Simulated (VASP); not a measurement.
# GaSb (sol) (Imm2) in VASP: a series of runs, part 2 of 2

VASP 6.6.1.

### 4 Relaxation of the atoms, PBEsol (strained cell)

Input file INCAR:

```
PREC = Accurate
ENCUT = 520
EDIFF = 1E-6
ISMEAR = 0
SIGMA = 0.1
LREAL = False
LASPH = True
NELM = 100
ALGO = Normal
ISIF = 2
LWAVE = False
LCHARG = False
GGA = PS
IBRION = 2
NSW = 60
EDIFFG = -0.002
```

Input file KPOINTS:

```
Automatic mesh
0
Gamma
  10 10 10
```

Input file POSCAR:

```
GaSb
1.0
    0.0244453635      3.0495590992      3.0251137357
    3.0495590992      0.0244453635      3.0251137357
    3.0740044627      3.0740044627      0.0000000000
Ga Sb
1 1
Direct
    0.0000000000      0.0000000000      0.0000000000
    0.2500000000      0.2500000000      0.2500000000
```

Potentials or basis: VASP PAW PBE potentials, release 64 (Ga_d, Sb).

Run with:

```console
$ cat potpaw_PBE.64/Ga_d/POTCAR potpaw_PBE.64/Sb/POTCAR > POTCAR
$ mpirun -np 1 vasp_std > vasp.out
```

OUTCAR:

```text
PREC = Accurate
   ENCUT = 520
   EDIFF = 1E-6
   ISMEAR = 0
   LREAL = False
   LASPH = True
   NELM = 100
   ISIF = 2
   GGA = PS
   IBRION = 2
   NSW = 60
   EDIFFG = -0.002

 ion  position               nearest neighbor table
   1  0.000  0.000  0.000-   2 2.62   2 2.62   2 2.65   2 2.65
   2  0.250  0.250  0.250-   1 2.62   1 2.62   1 2.65   1 2.65

  LATTYP: Found a body centered orthorhombic cell.
 ALAT       =     4.2781568727
 B/A-ratio  =     1.0161616161
 C/A-ratio  =     1.4142135624

  Lattice vectors:

 A1 = (   3.0495590992,   0.0244453635,  -3.0251137357)
 A2 = (  -3.0495590992,  -0.0244453635,  -3.0251137357)
 A3 = (   0.0244453635,   3.0495590992,   3.0251137357)

Analysis of symmetry for initial positions (statically):
=====================================================================
 Subroutine PRICEL returns:
 Original cell was already a primitive cell.

 Routine SETGRP: Setting up the symmetry group for a
 body centered orthorhombic supercell.

 Subroutine GETGRP returns: Found  4 space group operations
 (whereof  4 operations were pure point group operations)
 out of a pool of  8 trial point group operations.

The static configuration has the point symmetry C_2v.

Analysis of symmetry for dynamics (positions and initial velocities):
=====================================================================
 Subroutine PRICEL returns:
 Original cell was already a primitive cell.

 Routine SETGRP: Setting up the symmetry group for a
 body centered orthorhombic supercell.

 Subroutine GETGRP returns: Found  4 space group operations
 (whereof  4 operations were pure point group operations)
 out of a pool of  8 trial point group operations.

The dynamic configuration has the point symmetry C_2v.

 Subroutine INISYM returns: Found  4 space group operations
 (whereof  4 operations are pure point group operations),
 and found     1 'primitive' translations

----------------------------------------------------------------------------------------

                                     Primitive cell

  volume of cell :      56.2624

  direct lattice vectors                    reciprocal lattice vectors
     0.024445364  3.049559099  3.025113736    -0.165283042  0.165283042  0.165283042
     3.049559099  0.024445364  3.025113736     0.165283042 -0.165283042  0.165283042
     3.074004463  3.074004463  0.000000000     0.162654286  0.162654286 -0.165283042

  length of vectors
     4.295546693  4.295546693  4.347298802     0.286278626  0.286278626  0.283251332

  position of ions in fractional coordinates (direct lattice)
     0.000000000  0.000000000  0.000000000
     0.250000000  0.250000000  0.250000000

  ion indices of the primitive-cell ions
   primitive index   ion index
                 1           1
                 2           2

----------------------------------------------------------------------------------------

 KPOINTS: Automatic mesh

Automatic generation of k-mesh.
[... 49 lines left out ...]
   number of dos      NEDOS =    301   number of ions     NIONS =      2
   total plane-waves  NPLWV =  32768
   dimension x,y,z NGX =    32 NGY =   32 NGZ =   32
   dimension x,y,z NGXF=    64 NGYF=   64 NGZF=   64
   ions per type =               1   1
   NGX,Y,Z   is equivalent  to a cutoff of  12.38, 12.38, 12.24 a.u.
   NGXF,Y,Z  is equivalent  to a cutoff of  24.77, 24.77, 24.47 a.u.
 SYSTEM =  unknown system
   PREC   = accura    normal or accurate (medium, high low for compatibility)
   ISTART =      0    job   : 0-new  1-cont  2-samecut
   ICHARG =      2    charge: 1-file 2-atom 10-const
   ISPIN  =      1    spin polarized calculation?
   LNONCOLLINEAR =      F non collinear calculations
   LSORBIT =      F    spin-orbit coupling
   LASPH  =      T    aspherical Exc in radial PAW
   ENCUT  =  520.0 eV  38.22 Ry    6.18 a.u.   7.99  7.99  8.08*2*pi/ulx,y,z
   NELM   =    100;   NELMIN=  2; NELMDL= -5     # of ELM steps
   EDIFF  = 0.1E-05   stopping-criterion for ELM
   LREAL  =      F    real-space projection
   EDIFFG = -.2E-02   stopping-criterion for IOM
   NSW    =     60    number of steps for IOM
   IBRION =      2    ionic relax: 0-MD 1-quasi-New 2-CG
   NFREE  =      1    steps in history (QN), initial steepest desc. (CG)
   ISIF   =      2    stress and relaxation
   ISYM   =      2    0-nonsym 1-usesym 2-fastsym
   POTIM  = 0.5000    time-step for ionic-motion
   TEBEG  =    0.0;   TEEND  =   0.0 temperature during run
   PSTRESS=    0.0 pullay stress
   NELECT =      18.0000    total number of electrons
   NUPDOWN=      -1.0000    fix difference up-down
   EMIN   =  10.00;   EMAX   =-10.00  energy-range for DOS
   EFERMI =   0.00;   METHOD = LEGACY
   ISMEAR =     0;   SIGMA  =   0.10  broadening in eV -4-tet -1-fermi 0-gaus
   EFERMI_NEDOS =   21; number of points for ismear=-14 and -15
   IALGO  =     38    algorithm
   IMIX   =      4    mixing-type and parameters
     AMIX     =   0.40;   BMIX     =  1.00
     AMIX_MAG =   1.60;   BMIX_MAG =  1.00
  volume/ion in A,a.u.               =      28.13       189.84
  Fermi-wavevector in a.u.,A,eV,Ry     =   1.119678  2.115884 17.057327  1.253678
  Thomas-Fermi vector in A             =   2.256319
   LORBIT       =      0    0 simple, 1 ext, 2 COOP (PROOUT), +10 PAW based schemes
   GGA     = PS    functional components
   LHFCALC =     F    Hartree Fock is set to
   AEXX    =    0.0000 exact exchange contribution
   IVDW    =     0    specifies the selected vdW correction
   LEPSILON=     F    determine dielectric tensor
   LRPA    =     F    only Hartree local field effects (RPA)
 conjugate gradient relaxation of ions
 non-spin polarized calculation
 Gauss-broadening in eV      SIGMA  =   0.10
  energy-cutoff  :      520.00
  volume of cell :       56.26
 maximum number of plane-waves:      1536
   NGX = 15   NGY = 15   NGZ = 17

--------------------------------------- Ionic step        1  -------------------------------------------

 number of electron      17.9999987 magnetization

 Free energy of the ion-electron system (eV)
  ---------------------------------------------------
  ext. energy  EPLUGINS =         0.00000000
  ---------------------------------------------------
  free energy    TOTEN  =        -8.14817255 eV

  energy without entropy =       -8.14805385  energy(sigma->0) =       -8.14811320

------------------------ aborting loop because EDIFF is reached ----------------------------------------

  FORCE on cell =-STRESS in cart. coord.  units (eV):
  Direction    XX          YY          ZZ          XY          YZ          ZX
  --------------------------------------------------------------------------------------
  -------------------------------------------------------------------------------------
  Total        0.2600469      0.2600469      0.3795277     -0.3376535      0.0000000      0.0000000
  in kB        7.4053277      7.4053277     10.8077711     -9.6153230      0.0000000      0.0000000
  external PRESSURE =       8.5394755 kB  Pullay stress =       0.0000000 kB
[... 59 lines left out ...]
--------------------------------------- Ionic step        3  -------------------------------------------

 number of electron      17.9999989 magnetization

 Free energy of the ion-electron system (eV)
  ---------------------------------------------------
  ext. energy  EPLUGINS =         0.00000000
  ---------------------------------------------------
  free energy    TOTEN  =        -8.14909394 eV

  energy without entropy =       -8.14896413  energy(sigma->0) =       -8.14902904

 E-fermi :   5.0088     XC(G=0):  -9.3427

 val. band max:        4.9596192881   @ k =   0.0000   0.0000   0.0000
 cond. band min:       5.0343482253   @ k =   0.0000   0.0000   0.0000
 fundamental gap:      0.0747289372
 Fermi energy:         5.0088412681

 k-point     1 :       0.0000    0.0000    0.0000
  band No.  band energies     occupation
      1     -10.1233      2.00000
      2     -10.1229      2.00000
      3     -10.1221      2.00000
      4     -10.0701      2.00000
      5     -10.0692      2.00000
      6      -6.7164      2.00000
      7       4.8304      1.98840
      8       4.9219      1.78117
      9       4.9596      1.51364
     10       5.0343      0.71831
     11       7.6047      0.00000
     12       7.6545      0.00000
     13       7.7382      0.00000
[... 354 lines left out ...]
  band No.  band energies     occupation
      1     -10.1619      2.00000
      2     -10.1034      2.00000
      3     -10.1022      2.00000
      4     -10.0796      2.00000
      5     -10.0659      2.00000
      6      -5.0504      2.00000
      7      -0.7090      2.00000
      8       2.3759      2.00000
      9       2.5504      2.00000
     10       5.9772      0.00000
     11       7.1818      0.00000
     12      11.1213      0.00000
     13      11.6458      0.00000

 [... further k-points ...]
[... 5 lines left out ...]
  --------------------------------------------------------------------------------------
  -------------------------------------------------------------------------------------
  Total        0.2580320      0.2580320      0.3770949     -0.2255841      0.0000000      0.0000000
  in kB        7.3479518      7.3479518     10.7384930     -6.4239348      0.0000000      0.0000000
  external PRESSURE =       8.4781322 kB  Pullay stress =       0.0000000 kB
[... 17 lines left out ...]
  FREE ENERGIE OF THE ION-ELECTRON SYSTEM (eV)
  ---------------------------------------------------
  free  energy   TOTEN  =        -8.1490939415 eV

  energy  without entropy=       -8.1489641294  energy(sigma->0) =       -8.14902904

 reached required accuracy - stopping structural energy minimisation
```

CONTCAR:

```text
GaSb
   1.00000000000000
     0.0244453635000000    3.0495590992000001    3.0251137357000002
     3.0495590992000001    0.0244453635000000    3.0251137357000002
     3.0740044627000001    3.0740044627000001    0.0000000000000000
  Ga              Sb
     1     1
Direct
     0.0012168612094865    0.0012168612094865    0.9987831387905135
     0.2487831387905135    0.2487831387905135    0.2512168612094866

  0.00000000E+00  0.00000000E+00  0.00000000E+00
  0.00000000E+00  0.00000000E+00  0.00000000E+00
```

Run time: 64 s. Hardware: 1 thread of Intel Xeon Platinum 8559C (Emerald Rapids), shared host; peak memory 0.29 GiB.

What came out:

| Property | Result |
| --- | --- |
| Free energy | -8.1491 eV |
| Energy gained by relaxing | 0.5 meV/atom |
| Ionic steps | 3 |
| Pressure after relaxing | 0.8 GPa |
| Band gap on the k mesh | 0.07 eV, direct |

The path:
```csv
step,energy change (eV),largest force (eV/Å),pressure (GPa)
1,0.0000,0.1226,0.85
2,-0.0009,0.0250,0.84
3,-0.0009,0.0005,0.85
```

Final structure:
```
CELL_PARAMETERS angstrom
0.02445 3.04956 3.02511
3.04956 0.02445 3.02511
3.07400 3.07400 0.00000
ATOMIC_POSITIONS crystal
Ga 0.00122 0.00122 0.99878
Sb 0.24878 0.24878 0.25122
```

Caveat: the cell differs from its parent crystal (strained cell); the PAW data sets were made with another functional, which shifts forces and pressure a little; spin-orbit coupling is left out, which moves the levels of the heavy elements. A k mesh can miss the band edges.

### 5 Summary

```tsv
task	cell	smearing	gap on the mesh (eV)	pressure (GPa)
single point	as given	gaussian 0.01 eV	0.07	0.8
single point	as given	gaussian 0.1 eV	0.07	0.8
relaxation of the atoms	atoms relaxed	gaussian 0.1 eV	0.07	0.8
```

Alike in all rows: level PBEsol; potentials or basis VASP PAW PBE potentials, release 64 (Ga_d, Sb); no spin polarisation; k mesh 10 × 10 × 10; cutoff (eV) 520.

Caveats: the PAW data sets were made with another functional, which shifts forces and pressure a little; spin-orbit coupling is left out, which moves the levels of the heavy elements.

Absolute energies hang on the potentials; compare differences alone.
